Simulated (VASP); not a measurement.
# TiCo (Pm-3m) in VASP: single point with LDA

Aim: the single point of TiCo with LDA.

Program: VASP 6.6.1. These are calculated values, not measurements. Logs are shortened: lines on timing, memory, paths and dates and some standing lists are left out, and cuts for length are marked.

### 1 The cell of the first run

The structure is cubic, space group Pm-3m (No. 221). Conventional cell: a = 2.986 Å, b = 2.986 Å, c = 2.986 Å, α = 90.00°, β = 90.00°, γ = 90.00°. Ti (site symmetry m-3m) has 8 Co at 2.59 Å and 6 Ti at 2.99 Å within 3.4 Å. Within 3.4 Å of Co (site symmetry m-3m) lie 8 Ti at 2.59 Å and 6 Co at 2.99 Å.

### 2 Single point, LDA, collinear spin, ferromagnetic start

The input, INCAR:

```
SYSTEM = TiCo
ALGO = Normal
EDIFF = 1E-6
ENCUT = 690
GGA = CA
GGA_COMPAT = .False.
ISIF = 2
ISMEAR = 0
ISPIN = 2
ISYM = 0
LASPH = .True.
LCHARG = .False.
LMAXMIX = 4
LORBIT = 11
LREAL = .False.
LWAVE = .False.
MAGMOM = -0.02 0.94
NBANDS = 26
NELM = 200
PREC = Accurate
SIGMA = 0.1
```

The input, KPOINTS:

```
k-points
0
Gamma
  1 2 4
  0 0 0
```

The input, POSCAR:

```
TiCo
1.0
    2.9861109900      0.0000000000      0.0000000000
    0.0000000000      2.9861109900      0.0000000000
    0.0000000000      0.0000000000      2.9861109900
Ti Co
1 1
Direct
    0.0000000000      0.0000000000      0.0000000000
    0.5000000000      0.5000000000      0.5000000000
```

Potentials or basis: VASP PAW LDA potentials, release 64 (Ti_sv, Co_sv).

The run is started by

```sh
$ cat potpaw_LDA.64/Ti_sv/POTCAR potpaw_LDA.64/Co_sv/POTCAR > POTCAR
$ mpirun -np 1 vasp_std > vasp.out
```

OUTCAR:

```text
SYSTEM = TiCo
   EDIFF = 1E-6
   ENCUT = 690
   GGA = CA
   ISIF = 2
   ISMEAR = 0
   ISPIN = 2
   ISYM = 0
   LASPH = .True.
   LORBIT = 11
   LREAL = .False.
   NELM = 200
   PREC = Accurate

 ion  position               nearest neighbor table
   1  0.000  0.000  0.000-   2 2.59   2 2.59   2 2.59   2 2.59   2 2.59   2 2.59   2 2.59   2 2.59

   2  0.500  0.500  0.500-   1 2.59   1 2.59   1 2.59   1 2.59   1 2.59   1 2.59   1 2.59   1 2.59

IMPORTANT INFORMATION: All symmetrisations will be switched off!
NOSYMM: (Re-)initialisation of all symmetry stuff for point group C_1.

----------------------------------------------------------------------------------------

                                     Primitive cell

  volume of cell :      26.6267

  direct lattice vectors                    reciprocal lattice vectors
     2.986110990  0.000000000  0.000000000     0.334883735  0.000000000  0.000000000
     0.000000000  2.986110990  0.000000000     0.000000000  0.334883735  0.000000000
     0.000000000  0.000000000  2.986110990     0.000000000  0.000000000  0.334883735

  length of vectors
     2.986110990  2.986110990  2.986110990     0.334883735  0.334883735  0.334883735

  position of ions in fractional coordinates (direct lattice)
     0.000000000  0.000000000  0.000000000
     0.500000000  0.500000000  0.500000000

  ion indices of the primitive-cell ions
   primitive index   ion index
                 1           1
                 2           2

----------------------------------------------------------------------------------------

 KPOINTS: k-points

Automatic generation of k-mesh.
 Grid dimensions read from file:
 generate k-points for:    1    2    4

 Generating k-lattice:

  Cartesian coordinates                     Fractional coordinates (reciprocal lattice)
     0.334883735  0.000000000  0.000000000     1.000000000  0.000000000  0.000000000
     0.000000000  0.167441867  0.000000000     0.000000000  0.500000000  0.000000000
     0.000000000  0.000000000  0.083720934     0.000000000  0.000000000  0.250000000

  Length of vectors
     0.334883735  0.167441867  0.083720934

  Shift w.r.t. Gamma in fractional coordinates (k-lattice)
     0.000000000  0.000000000  0.000000000

 -----------------------------------------------------------------------------
|                                                                             |
|           W    W    AA    RRRRR   N    N  II  N    N   GGGG   !!!           |
|           W    W   A  A   R    R  NN   N  II  NN   N  G    G  !!!           |
|           W    W  A    A  R    R  N N  N  II  N N  N  G       !!!           |
|           W WW W  AAAAAA  RRRRR   N  N N  II  N  N N  G  GGG   !            |
|           WW  WW  A    A  R   R   N   NN  II  N   NN  G    G                |
|           W    W  A    A  R    R  N    N  II  N    N   GGGG   !!!           |
|                                                                             |
|     Your reciprocal lattice and k-lattice belong to different lattice       |
|     classes:                                                                |
|                                                                             |
|        The reciprocal lattice is simple cubic,                              |
|        whereas your k-lattice is simple orthorhombic.                       |
|                                                                             |
|     Results are often still useful ...                                      |
|                                                                             |
 -----------------------------------------------------------------------------

 WARNING: IBZKPT: internal override: KBLOWUP is changed to .FALSE.
      ... skipping the blow-up phase ...

 Subroutine IBZKPT returns following result:
 ===========================================

 Found      6 irreducible k-points:

 Following reciprocal coordinates:
            Coordinates               Weight
  0.000000  0.000000  0.000000      1.000000
  0.000000  0.500000  0.000000      1.000000
  0.000000  0.000000  0.250000      2.000000
  0.000000  0.500000  0.250000      2.000000
  0.000000  0.000000  0.500000      1.000000
  0.000000  0.500000  0.500000      1.000000
   k-points           NKPTS =      6   k-points in BZ     NKDIM =      6   number of bands    NBANDS=     26
   number of dos      NEDOS =    301   number of ions     NIONS =      2
   total plane-waves  NPLWV =  21952
   dimension x,y,z NGX =    28 NGY =   28 NGZ =   28
   dimension x,y,z NGXF=    56 NGYF=   56 NGZF=   56
   ions per type =               1   1
   NGX,Y,Z   is equivalent  to a cutoff of  15.59, 15.59, 15.59 a.u.
   NGXF,Y,Z  is equivalent  to a cutoff of  31.18, 31.18, 31.18 a.u.
 SYSTEM =  TiCo
   PREC   = accura    normal or accurate (medium, high low for compatibility)
   ISTART =      0    job   : 0-new  1-cont  2-samecut
   ICHARG =      2    charge: 1-file 2-atom 10-const
   ISPIN  =      2    spin polarized calculation?
   LNONCOLLINEAR =      F non collinear calculations
   LSORBIT =      F    spin-orbit coupling
   LASPH  =      T    aspherical Exc in radial PAW
   ENCUT  =  690.0 eV  50.71 Ry    7.12 a.u.   6.40  6.40  6.40*2*pi/ulx,y,z
   NELM   =    200;   NELMIN=  2; NELMDL= -5     # of ELM steps
   EDIFF  = 0.1E-05   stopping-criterion for ELM
   LREAL  =      F    real-space projection
   EDIFFG = 0.1E-04   stopping-criterion for IOM
   NSW    =      0    number of steps for IOM
   IBRION =     -1    ionic relax: 0-MD 1-quasi-New 2-CG
   NFREE  =      0    steps in history (QN), initial steepest desc. (CG)
   ISIF   =      2    stress and relaxation
   ISYM   =      0    0-nonsym 1-usesym 2-fastsym
   POTIM  = 0.5000    time-step for ionic-motion
   TEBEG  =    0.0;   TEEND  =   0.0 temperature during run
   PSTRESS=    0.0 pullay stress
   NELECT =      29.0000    total number of electrons
   NUPDOWN=      -1.0000    fix difference up-down
   EMIN   =  10.00;   EMAX   =-10.00  energy-range for DOS
   EFERMI =   0.00;   METHOD = LEGACY
   ISMEAR =     0;   SIGMA  =   0.10  broadening in eV -4-tet -1-fermi 0-gaus
   EFERMI_NEDOS =   21; number of points for ismear=-14 and -15
   IALGO  =     38    algorithm
   IMIX   =      4    mixing-type and parameters
     AMIX     =   0.40;   BMIX     =  1.00
     AMIX_MAG =   1.60;   BMIX_MAG =  1.00
  volume/ion in A,a.u.               =      13.31        89.84
  Fermi-wavevector in a.u.,A,eV,Ry     =   1.684360  3.182979 38.600656  2.837068
  Thomas-Fermi vector in A             =   2.767396
   LORBIT       =     11    0 simple, 1 ext, 2 COOP (PROOUT), +10 PAW based schemes
   GGA     = CA    functional components
   LHFCALC =     F    Hartree Fock is set to
   AEXX    =    0.0000 exact exchange contribution
   IVDW    =     0    specifies the selected vdW correction
   LEPSILON=     F    determine dielectric tensor
   LRPA    =     F    only Hartree local field effects (RPA)
 spin polarized calculation
 Gauss-broadening in eV      SIGMA  =   0.10
  energy-cutoff  :      690.00
  volume of cell :       26.63
 maximum number of plane-waves:      1108
 NGX is ok and might be reduce to    28

 number of electron      29.0000024 magnetization       0.8138947

 Free energy of the ion-electron system (eV)
  ---------------------------------------------------
  ext. energy  EPLUGINS =         0.00000000
  ---------------------------------------------------
  free energy    TOTEN  =       -18.21688636 eV

  energy without entropy =      -18.20732304  energy(sigma->0) =      -18.21210470

 E-fermi :  10.4540     XC(G=0): -13.0856

 val. band max:       10.4309584440   @ k =   0.0000   0.0000   0.2500
 cond. band min:      10.7701213521   @ k =   0.0000   0.5000   0.2500
 fundamental gap:      0.3391629081
 Fermi energy:        10.4539747502

 spin component 1

 k-point     1 :       0.0000    0.0000    0.0000
  band No.  band energies     occupation
      1     -83.6293      1.00000
      2     -47.5894      1.00000
      3     -47.4985      1.00000
      4     -47.3713      1.00000
      5     -46.1587      1.00000
      6     -22.6679      1.00000
[... 18 lines left out ...]
     25      29.5324      0.00000
     26      31.1993      0.00000

 k-point     2 :       0.0000    0.5000    0.0000
  band No.  band energies     occupation
      1     -83.6278      1.00000
      2     -47.6292      1.00000
      3     -47.4968      1.00000
      4     -47.3696      1.00000
      5     -46.1094      1.00000
      6     -22.9680      1.00000
[... 18 lines left out ...]
     25      26.6990      0.00000
     26      26.7726      0.00000

 k-point     3 :       0.0000    0.0000    0.2500
  band No.  band energies     occupation
      1     -83.6285      1.00000
      2     -47.5888      1.00000
      3     -47.5194      1.00000
      4     -47.3707      1.00000
      5     -46.1335      1.00000
      6     -22.8251      1.00000
[... 18 lines left out ...]
     25      29.5346      0.00000
     26      30.7754      0.00000

 k-point     4 :       0.0000    0.5000    0.2500
  band No.  band energies     occupation
      1     -83.6270      1.00000
      2     -47.6209      1.00000
      3     -47.5095      1.00000
      4     -47.3686      1.00000
      5     -46.1021      1.00000
      6     -22.9425      1.00000
[... 18 lines left out ...]
     25      27.5654      0.00000
     26      28.2222      0.00000

 k-point     5 :       0.0000    0.0000    0.5000
  band No.  band energies     occupation
      1     -83.6278      1.00000
      2     -47.5877      1.00000
      3     -47.5395      1.00000
      4     -47.3696      1.00000
      5     -46.1086      1.00000
      6     -22.9790      1.00000
[... 18 lines left out ...]
     25      26.6806      0.00000
     26      26.9108      0.00000

 k-point     6 :       0.0000    0.5000    0.5000
  band No.  band energies     occupation
      1     -83.6262      1.00000
      2     -47.6126      1.00000
      3     -47.5218      1.00000
      4     -47.3677      1.00000
      5     -46.0947      1.00000
      6     -22.9282      1.00000
[... 18 lines left out ...]
     25      26.0384      0.00000
     26      31.7391      0.00000
 Fermi energy:        10.4539747502

 spin component 2

 k-point     1 :       0.0000    0.0000    0.0000
  band No.  band energies     occupation
      1     -82.7625      1.00000
      2     -46.8026      1.00000
      3     -46.6238      1.00000
      4     -46.5113      1.00000
      5     -46.1646      1.00000
      6     -22.7063      1.00000
[... 18 lines left out ...]
     25      29.7303      0.00000
     26      31.1721      0.00000

 k-point     2 :       0.0000    0.5000    0.0000
  band No.  band energies     occupation
      1     -82.7609      1.00000
      2     -46.8008      1.00000
      3     -46.6927      1.00000
      4     -46.5094      1.00000
      5     -46.0872      1.00000
      6     -22.9223      1.00000
[... 18 lines left out ...]
     25      26.8397      0.00000
     26      26.9458      0.00000

 k-point     3 :       0.0000    0.0000    0.2500
  band No.  band energies     occupation
      1     -82.7617      1.00000
      2     -46.8332      1.00000
      3     -46.6231      1.00000
      4     -46.5105      1.00000
      5     -46.1301      1.00000
      6     -22.8635      1.00000
[... 18 lines left out ...]
     25      29.5984      0.00000
     26      30.7591      0.00000

 k-point     4 :       0.0000    0.5000    0.2500
  band No.  band energies     occupation
      1     -82.7601      1.00000
      2     -46.8139      1.00000
      3     -46.6706      1.00000
      4     -46.5083      1.00000
      5     -46.0936      1.00000
      6     -22.8967      1.00000
[... 18 lines left out ...]
     25      27.6270      0.00000
     26      28.3170      0.00000

 k-point     5 :       0.0000    0.0000    0.5000
  band No.  band energies     occupation
      1     -82.7609      1.00000
      2     -46.8612      1.00000
      3     -46.6220      1.00000
      4     -46.5094      1.00000
      5     -46.0976      1.00000
      6     -23.0174      1.00000
[... 18 lines left out ...]
     25      26.8024      0.00000
     26      26.9695      0.00000

 k-point     6 :       0.0000    0.5000    0.5000
  band No.  band energies     occupation
      1     -82.7592      1.00000
      2     -46.8268      1.00000
      3     -46.6479      1.00000
      4     -46.5073      1.00000
      5     -46.1006      1.00000
      6     -22.9667      1.00000
[... 18 lines left out ...]
     25      26.1123      0.00000
     26      31.7412      0.00000

------------------------ aborting loop because EDIFF is reached ----------------------------------------

  FORCE on cell =-STRESS in cart. coord.  units (eV):
  Direction    XX          YY          ZZ          XY          YZ          ZX
  --------------------------------------------------------------------------------------
  -------------------------------------------------------------------------------------
  Total       -1.3550605     -1.3825851     -2.8484615      0.0000116     -0.0000333      0.0000130
  in kB      -81.5363814    -83.1925871   -171.3969539      0.0006971     -0.0020061      0.0007824
  external PRESSURE =    -112.0419742 kB  Pullay stress =       0.0000000 kB

 VOLUME and BASIS-vectors are now :
 -----------------------------------------------------------------------------
  energy-cutoff  :      690.00
  volume of cell :       26.63
      direct lattice vectors                 reciprocal lattice vectors
     2.986110990  0.000000000  0.000000000     0.334883735  0.000000000  0.000000000
     0.000000000  2.986110990  0.000000000     0.000000000  0.334883735  0.000000000
     0.000000000  0.000000000  2.986110990     0.000000000  0.000000000  0.334883735

 POSITION                                       TOTAL-FORCE (eV/Angst)
 -----------------------------------------------------------------------------------
      0.00000      0.00000      0.00000         0.000018      0.000004      0.000005
      1.49306      1.49306      1.49306        -0.000018     -0.000004     -0.000005
 -----------------------------------------------------------------------------------
    total drift:                               -0.000007      0.000005      0.000019

  FREE ENERGIE OF THE ION-ELECTRON SYSTEM (eV)
  ---------------------------------------------------
  free  energy   TOTEN  =       -18.2168863628 eV

  energy  without entropy=      -18.2073230378  energy(sigma->0) =      -18.21210470

 total charge

# of ion       s       p       d       tot
------------------------------------------
    1        2.326   6.111   1.876  10.313
    2        2.315   6.038   6.858  15.210
--------------------------------------------------
tot          4.641  12.149   8.734  25.523

 magnetization (x)

# of ion       s       p       d       tot
------------------------------------------
    1       -0.003   0.002  -0.012  -0.012
    2        0.028   0.000   0.760   0.789
--------------------------------------------------
tot          0.026   0.002   0.748   0.776
```

It took 37 s on 1 thread of AMD EPYC 7R43 (Zen 3), shared host; peak memory 0.11 GiB.

Results:

```
Free energy                                           : -18.2169 eV
Pressure                                              : -11.2 GPa
Net moment                                            : 0.81 μB per cell
Site moments                                          : Ti -0.01; Co +0.79 μB
Valence electrons inside the program's atomic spheres : Ti 10.31; Co 15.21
```

Caveat: the k points lie up to 2.10 Å⁻¹ apart, too coarse for converged energies, forces and pressures.
